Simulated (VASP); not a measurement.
# V2SiN2 (Cmmm) in VASP: notebook

The runs below take V2SiN2 through single point, relaxation of cell and atoms, with PBE.

All numbers are computed with VASP 6.6.1; they aren't measurements. Logs are shortened: lines on timing, memory, paths and dates and some standing lists are left out, and cuts for length are marked.

### Step 1. The cell of the first run

The structure is orthorhombic, space group Cmmm (No. 65). The conventional cell has a = 3.896 Å, b = 11.164 Å, c = 2.797 Å, α = 90.00°, β = 90.00°, γ = 90.00°. Within 2.4 Å of V (site symmetry m2m) lie 3 N at 1.84 to 1.95 Å. Within 2.4 Å of Si (site symmetry mmm) lie 2 N at 1.83 Å. N (site symmetry m2m) has 1 Si at 1.83 Å and 3 V at 1.84 to 1.95 Å within 2.4 Å.

The cell was generated, and may not be a known phase.

### Step 2. Single point, PBE

Input file INCAR:

```
SYSTEM = V2SiN2
PREC     = Accurate       ! precision mode
ENCUT    = 520            ! plane-wave cutoff, eV
EDIFF    = 1E-6           ! SCF threshold, eV
ISMEAR   = 0              ! smearing method
SIGMA    = 0.1            ! smearing width, eV
LREAL    = .False.        ! projectors in reciprocal space
LASPH    = .True.         ! aspherical terms in the spheres
NELM     = 100            ! most SCF steps
ALGO     = Normal         ! electronic algorithm
ISIF     = 2              ! what is computed and relaxed
LWAVE    = .False.        ! write WAVECAR
LCHARG   = .False.        ! write CHGCAR
GGA      = PE             ! functional
NBANDS   = 28             ! bands
```

Input file KPOINTS:

```
regular mesh
0
Gamma
  6 6 6
  0 0 0
```

Input file POSCAR:

```
V2SiN2
1.0
    1.9480652860     -5.5818704356      0.0000000000
    1.9480652860      5.5818704356      0.0000000000
    0.0000000000      0.0000000000      2.7971668676
V Si N
2 1 2
Direct
    0.6705785811      0.3294214189      0.0000000000
    0.3294214189      0.6705785811      0.0000000000
    0.0000000000      0.0000000000      0.0000000000
    0.8358396438      0.1641603562      0.0000000000
    0.1641603562      0.8358396438      0.0000000000
```

Potentials or basis: VASP PAW PBE potentials, release 64 (V_sv, Si, N).

Started as:

```bash
> cat potpaw_PBE.64/V_sv/POTCAR potpaw_PBE.64/Si/POTCAR potpaw_PBE.64/N/POTCAR > POTCAR
> mpirun -np 1 vasp_std > vasp.out
```

OUTCAR:

```text
SYSTEM = V2SiN2
   PREC = Accurate
   ENCUT = 520
   EDIFF = 1E-6
   ISMEAR = 0
   LREAL = .False.
   LASPH = .True.
   NELM = 100
   ISIF = 2
   GGA = PE

 ion  position               nearest neighbor table
   1  0.671  0.329  0.000-   4 1.84   5 1.95   5 1.95   2 2.63   2 2.63   3 2.72   3 2.72
   2  0.329  0.671  0.000-   5 1.84   4 1.95   4 1.95   1 2.63   1 2.63   3 2.72   3 2.72
   3  0.000  0.000  0.000-   4 1.83   5 1.83   1 2.72   2 2.72   1 2.72   2 2.72
   4  0.836  0.164  0.000-   3 1.83   1 1.84   2 1.95   2 1.95
   5  0.164  0.836  0.000-   3 1.83   2 1.84   1 1.95   1 1.95

  LATTYP: Found a base centered orthorhombic cell.
 ALAT       =     3.8961305720
 B/A-ratio  =     2.8653405385
 C/A-ratio  =     0.7179345805

  Lattice vectors:

 A1 = (   1.9480652860,  -5.5818704356,   0.0000000000)
 A2 = (   1.9480652860,   5.5818704356,   0.0000000000)
 A3 = (   0.0000000000,   0.0000000000,   2.7971668676)

Analysis of symmetry for initial positions (statically):
=====================================================================
 Subroutine PRICEL returns:
 Original cell was already a primitive cell.

 Routine SETGRP: Setting up the symmetry group for a
 base centered orthorhombic supercell.

 Subroutine GETGRP returns: Found  8 space group operations
 (whereof  8 operations were pure point group operations)
 out of a pool of  8 trial point group operations.

The static configuration has the point symmetry D_2h.

Analysis of symmetry for dynamics (positions and initial velocities):
=====================================================================
 Subroutine PRICEL returns:
 Original cell was already a primitive cell.

 Routine SETGRP: Setting up the symmetry group for a
 base centered orthorhombic supercell.

 Subroutine GETGRP returns: Found  8 space group operations
 (whereof  8 operations were pure point group operations)
 out of a pool of  8 trial point group operations.

The dynamic configuration has the point symmetry D_2h.

 Subroutine INISYM returns: Found  8 space group operations
 (whereof  8 operations are pure point group operations),
 and found     1 'primitive' translations

----------------------------------------------------------------------------------------

                                     Primitive cell

  volume of cell :      60.8319

  direct lattice vectors                    reciprocal lattice vectors
     1.948065286 -5.581870436  0.000000000     0.256664909 -0.089575709  0.000000000
     1.948065286  5.581870436  0.000000000     0.256664909  0.089575709  0.000000000
     0.000000000  0.000000000  2.797166868     0.000000000  0.000000000  0.357504592

  length of vectors
     5.912041603  5.912041603  2.797166868     0.271846801  0.271846801  0.357504592

  position of ions in fractional coordinates (direct lattice)
     0.670578581  0.329421419  0.000000000
     0.329421419  0.670578581  0.000000000
     0.000000000  0.000000000  0.000000000
     0.835839644  0.164160356  0.000000000
     0.164160356  0.835839644  0.000000000

  ion indices of the primitive-cell ions
   primitive index   ion index
                 1           1
                 2           2
                 3           3
                 4           4
                 5           5

----------------------------------------------------------------------------------------

 KPOINTS: regular mesh

Automatic generation of k-mesh.
 Grid dimensions read from file:
 generate k-points for:    6    6    6

 Generating k-lattice:

  Cartesian coordinates                     Fractional coordinates (reciprocal lattice)
     0.042777485 -0.014929285  0.000000000     0.166666667 -0.000000000  0.000000000
     0.042777485  0.014929285  0.000000000    -0.000000000  0.166666667  0.000000000
     0.000000000  0.000000000  0.059584099     0.000000000  0.000000000  0.166666667

  Length of vectors
     0.045307800  0.045307800  0.059584099

  Shift w.r.t. Gamma in fractional coordinates (k-lattice)
     0.000000000  0.000000000  0.000000000

 Subroutine IBZKPT returns following result:
 ===========================================

 Found     52 irreducible k-points:

 Following reciprocal coordinates:
            Coordinates               Weight
  0.000000  0.000000  0.000000      1.000000
  0.166667  0.000000  0.000000      4.000000
  0.333333  0.000000  0.000000      4.000000
  0.500000  0.000000  0.000000      2.000000
  0.166667  0.166667  0.000000      2.000000
  0.333333  0.166667  0.000000      4.000000
[... 16 lines left out ...]
  0.333333  0.333333  0.166667      4.000000
  0.500000  0.333333  0.166667      8.000000
 [... further k-points ...]
   k-points           NKPTS =     52   k-points in BZ     NKDIM =     52   number of bands    NBANDS=     28
   number of dos      NEDOS =    301   number of ions     NIONS =      5
   total plane-waves  NPLWV =  55296
   dimension x,y,z NGX =    48 NGY =   48 NGZ =   24
   dimension x,y,z NGXF=    96 NGYF=   96 NGZF=   48
   ions per type =               2   1   2
   NGX,Y,Z   is equivalent  to a cutoff of  13.50, 13.50, 14.26 a.u.
   NGXF,Y,Z  is equivalent  to a cutoff of  27.00, 27.00, 28.53 a.u.
 SYSTEM =  V2SiN2
   PREC   = accura    normal or accurate (medium, high low for compatibility)
   ISTART =      0    job   : 0-new  1-cont  2-samecut
   ICHARG =      2    charge: 1-file 2-atom 10-const
   ISPIN  =      1    spin polarized calculation?
   LNONCOLLINEAR =      F non collinear calculations
   LSORBIT =      F    spin-orbit coupling
   LASPH  =      T    aspherical Exc in radial PAW
   ENCUT  =  520.0 eV  38.22 Ry    6.18 a.u.  10.99 10.99  5.20*2*pi/ulx,y,z
   NELM   =    100;   NELMIN=  2; NELMDL= -5     # of ELM steps
   EDIFF  = 0.1E-05   stopping-criterion for ELM
   LREAL  =      F    real-space projection
   EDIFFG = 0.1E-04   stopping-criterion for IOM
   NSW    =      0    number of steps for IOM
   IBRION =     -1    ionic relax: 0-MD 1-quasi-New 2-CG
   NFREE  =      0    steps in history (QN), initial steepest desc. (CG)
   ISIF   =      2    stress and relaxation
   ISYM   =      2    0-nonsym 1-usesym 2-fastsym
   POTIM  = 0.5000    time-step for ionic-motion
   TEBEG  =    0.0;   TEEND  =   0.0 temperature during run
   PSTRESS=    0.0 pullay stress
   NELECT =      40.0000    total number of electrons
   NUPDOWN=      -1.0000    fix difference up-down
   EMIN   =  10.00;   EMAX   =-10.00  energy-range for DOS
   EFERMI =   0.00;   METHOD = LEGACY
   ISMEAR =     0;   SIGMA  =   0.10  broadening in eV -4-tet -1-fermi 0-gaus
   EFERMI_NEDOS =   21; number of points for ismear=-14 and -15
   IALGO  =     38    algorithm
   IMIX   =      4    mixing-type and parameters
     AMIX     =   0.40;   BMIX     =  1.00
     AMIX_MAG =   1.60;   BMIX_MAG =  1.00
  volume/ion in A,a.u.               =      12.17        82.10
  Fermi-wavevector in a.u.,A,eV,Ry     =   1.423588  2.690191 27.573601  2.026602
  Thomas-Fermi vector in A             =   2.544169
   LORBIT       =      0    0 simple, 1 ext, 2 COOP (PROOUT), +10 PAW based schemes
   GGA     = PE    functional components
   LHFCALC =     F    Hartree Fock is set to
   AEXX    =    0.0000 exact exchange contribution
   IVDW    =     0    specifies the selected vdW correction
   LEPSILON=     F    determine dielectric tensor
   LRPA    =     F    only Hartree local field effects (RPA)
 non-spin polarized calculation
 Gauss-broadening in eV      SIGMA  =   0.10
  energy-cutoff  :      520.00
  volume of cell :       60.83
 maximum number of plane-waves:      1650
 NGX is ok and might be reduce to    48
   NGX = 21   NGY = 21   NGZ = 11

 number of electron      40.0000004 magnetization

 Free energy of the ion-electron system (eV)
  ---------------------------------------------------
  ext. energy  EPLUGINS =         0.00000000
  ---------------------------------------------------
  free energy    TOTEN  =       -40.86795579 eV

  energy without entropy =      -40.85593561  energy(sigma->0) =      -40.86194570

 E-fermi :   8.1675     XC(G=0): -11.6131

 val. band max:        8.1421807810   @ k =   0.3333   0.0000   0.3333
 cond. band min:       8.2190774151   @ k =   0.1667   0.0000   0.5000
 fundamental gap:      0.0768966341
 Fermi energy:         8.1674687368

 k-point     1 :       0.0000    0.0000    0.0000
  band No.  band energies     occupation
      1     -56.5733      2.00000
      2     -56.4901      2.00000
      3     -30.7193      2.00000
      4     -30.6333      2.00000
      5     -30.4186      2.00000
      6     -30.3920      2.00000
[... 20 lines left out ...]
     27      11.5351      0.00000
     28      11.8920      0.00000

 k-point     2 :       0.1667    0.0000    0.0000
  band No.  band energies     occupation
      1     -56.5676      2.00000
      2     -56.4956      2.00000
      3     -30.7352      2.00000
      4     -30.6614      2.00000
      5     -30.3997      2.00000
      6     -30.3770      2.00000
[... 20 lines left out ...]
     27      11.4601      0.00000
     28      12.0945      0.00000

 k-point     3 :       0.3333    0.0000    0.0000
  band No.  band energies     occupation
      1     -56.5521      2.00000
      2     -56.5105      2.00000
      3     -30.7580      2.00000
      4     -30.7151      2.00000
      5     -30.3673      2.00000
      6     -30.3533      2.00000
[... 20 lines left out ...]
     27      11.2894      0.00000
     28      13.1149      0.00000

 k-point     4 :       0.5000    0.0000    0.0000
  band No.  band energies     occupation
      1     -56.5313      2.00000
      2     -56.5310      2.00000
      3     -30.7545      2.00000
      4     -30.7530      2.00000
      5     -30.3497      2.00000
      6     -30.3465      2.00000
[... 578 lines left out ...]
     27      11.2543      0.00000
     28      11.7016      0.00000

 k-point    23 :       0.3333    0.3333    0.1667
  band No.  band energies     occupation
      1     -56.5433      2.00000
      2     -56.5023      2.00000
      3     -30.7499      2.00000
      4     -30.7030      2.00000
      5     -30.3579      2.00000
      6     -30.3500      2.00000
[... 20 lines left out ...]
     27      10.4711      0.00000
     28      13.3013      0.00000

 k-point    24 :       0.5000    0.3333    0.1667
  band No.  band energies     occupation
      1     -56.5587      2.00000
      2     -56.4875      2.00000
      3     -30.7271      2.00000
      4     -30.6483      2.00000
      5     -30.3912      2.00000
      6     -30.3747      2.00000
[... 20 lines left out ...]
     27      10.4684      0.00000
     28      12.9772      0.00000

 [... further k-points ...]
[... 5 lines left out ...]
  --------------------------------------------------------------------------------------
  -------------------------------------------------------------------------------------
  Total        0.2040826      0.3498549     -0.0103381      0.0000000      0.0000000      0.0000000
  in kB        5.3750792      9.2143959     -0.2722821      0.0000000      0.0000000      0.0000000
  external PRESSURE =       4.7723977 kB  Pullay stress =       0.0000000 kB

 VOLUME and BASIS-vectors are now :
 -----------------------------------------------------------------------------
  energy-cutoff  :      520.00
  volume of cell :       60.83
      direct lattice vectors                 reciprocal lattice vectors
     1.948065286 -5.581870436  0.000000000     0.256664909 -0.089575709  0.000000000
     1.948065286  5.581870436  0.000000000     0.256664909  0.089575709  0.000000000
     0.000000000  0.000000000  2.797166868     0.000000000  0.000000000  0.357504592

 POSITION                                       TOTAL-FORCE (eV/Angst)
 -----------------------------------------------------------------------------------
      1.94807     -1.90430      0.00000         0.000000      0.080380      0.000000
      1.94807      1.90430      0.00000         0.000000     -0.080380      0.000000
      0.00000      0.00000      0.00000        -0.000000     -0.000000      0.000000
      1.94807     -3.74923      0.00000         0.000000     -0.045884      0.000000
      1.94807      3.74923      0.00000         0.000000      0.045884      0.000000
 -----------------------------------------------------------------------------------
    total drift:                                0.000000     -0.000000      0.000000

  FREE ENERGIE OF THE ION-ELECTRON SYSTEM (eV)
  ---------------------------------------------------
  free  energy   TOTEN  =       -40.8679557938 eV

  energy  without entropy=      -40.8559356147  energy(sigma->0) =      -40.86194570
```

Run time: 68 s. Hardware: 1 thread of Intel Xeon 6975P-C (Granite Rapids), shared host; peak memory 0.26 GiB.

Results:

```
Free energy            : -40.8680 eV
Pressure               : 0.5 GPa
Largest force          : 0.080 eV/Å
Band gap on the k mesh : zero (bands 20 and 21 overlap by 0.51 eV)
```

Forces in eV/Å, atoms in the order of the input:
```
V    0.000  0.080  0.000
V    0.000 -0.080  0.000
Si   0.000  0.000  0.000
N    0.000 -0.046  0.000
N    0.000  0.046  0.000
```

Stress tensor (GPa, compression positive):
```
 0.54  0.00  0.00
 0.00  0.92  0.00
 0.00  0.00 -0.03
```

Caveat: the k points lie up to 0.37 Å⁻¹ apart, too coarse for converged energies and pressures of a metal; the run has no spin polarisation. With open d or f shells a metallic result of PBE can be an artefact of self-interaction; +U or a hybrid may open a gap.

### Step 3. Single point, PBE, collinear spin, antiferromagnetic start

This run uses another cell than the first one, of 12.21 Å³/atom.

Input file INCAR:

```
SYSTEM = V2SiN2
PREC = Accurate
ENCUT = 520
EDIFF = 1E-6
ISMEAR = 0
SIGMA = 0.1
LREAL = .FALSE.
LASPH = .TRUE.
NELM = 150
ALGO = Normal
ISIF = 2
LWAVE = .FALSE.
LCHARG = .FALSE.
ISPIN = 2
MAGMOM = 2 -2 0 0 0
LORBIT = 11
LMAXMIX = 4
GGA = PE
NBANDS = 32
```

Input file KPOINTS:

```
Automatic mesh
0
G
  4 4 8
  0 0 0
```

Input file POSCAR:

```
V2SiN2
1.0
    1.9518243972     -5.5547694194      0.0000000000
    1.9518243972      5.5547694194      0.0000000000
    0.0000000000      0.0000000000      2.8154385544
V Si N
2 1 2
Direct
    0.6705728591      0.3294271409      0.0000000000
    0.3294270938      0.6705729062      0.0000000000
    0.0000000991     -0.0000000991      0.0000000000
    0.8362819455      0.1637180545      0.0000000000
    0.1637180026      0.8362819974      0.0000000000
```

Potentials or basis: VASP PAW PBE potentials, release 64 (V_sv, Si, N).

Started as:

```bash
> cat potpaw_PBE.64/V_sv/POTCAR potpaw_PBE.64/Si/POTCAR potpaw_PBE.64/N/POTCAR > POTCAR
> mpirun -np 1 vasp_std > vasp.out
```

It took 1.8 min on 1 thread of Intel Xeon 6975P-C (Granite Rapids), shared host; peak memory 0.32 GiB.

It converged, with:

```
Free energy                                           : -40.8235 eV
Pressure                                              : 0.5 GPa
Largest force                                         : 0.071 eV/Å
Band gap on the k mesh                                : zero (filled and empty bands overlap)
Net moment                                            : 0.00 μB per cell
Valence electrons inside the program's atomic spheres : V 11.73; Si 1.53; N 3.79
```

Forces on the atoms (eV/Å):
```
V    0.000  0.071  0.000
V    0.000 -0.071  0.000
Si   0.000  0.000  0.000
N    0.000 -0.062  0.000
N    0.000  0.062  0.000
```

Stress tensor (GPa, compression positive):
```
0.63 0.00 0.00
0.00 0.64 0.00
0.00 0.00 0.19
```

Levels at points of the mesh, in eV from the Fermi level:
Spin up:
```
           k point  band 17  band 18  band 19  band 20  band 21  band 22  band 23  band 24
(0.00, 0.00, 0.00)    -2.09    -1.72    -1.57    -1.27     0.53     1.01     1.31     1.33
(0.50, 0.00, 0.00)    -2.70    -1.78    -1.64    -1.58     1.02     1.35     1.40     1.72
(0.50, 0.50, 0.00)    -2.01    -2.01    -1.89    -0.57     0.51     0.72     1.30     1.35
(0.00, 0.00, 0.50)    -3.23    -1.90    -1.58    -1.17    -0.17     1.12     1.68     2.05
(0.50, 0.00, 0.50)    -1.65    -1.37    -0.97     0.35     0.80     1.44     1.65     1.82
(0.50, 0.50, 0.50)    -2.00    -1.67    -0.83    -0.65    -0.03     0.83     0.94     1.07
```
Spin down:
| k point | band 18 | band 19 | band 20 | band 21 | band 22 | band 23 |
| --- | --- | --- | --- | --- | --- | --- |
| (0.00, 0.00, 0.00) | -1.72 | -1.57 | -1.27 | 0.53 | 1.01 | 1.31 |
| (0.50, 0.00, 0.00) | -1.78 | -1.64 | -1.58 | 1.02 | 1.35 | 1.40 |
| (0.50, 0.50, 0.00) | -2.01 | -1.89 | -0.57 | 0.51 | 0.72 | 1.30 |
| (0.00, 0.00, 0.50) | -1.90 | -1.58 | -1.17 | -0.17 | 1.12 | 1.68 |
| (0.50, 0.00, 0.50) | -1.37 | -0.97 | 0.35 | 0.80 | 1.44 | 1.65 |
| (0.50, 0.50, 0.50) | -1.67 | -0.83 | -0.65 | -0.03 | 0.83 | 0.94 |

Caveat: the k points lie up to 0.43 Å⁻¹ apart, too coarse for converged energies and pressures of a metal; the moments typed at the start vanished in this run. With open d or f shells a metallic result of PBE can be an artefact of self-interaction; +U or a hybrid may open a gap.

(Part 1 of 2 ends here.)

The gap in the log of VASP goes by the Fermi energy; the results here count the filled bands.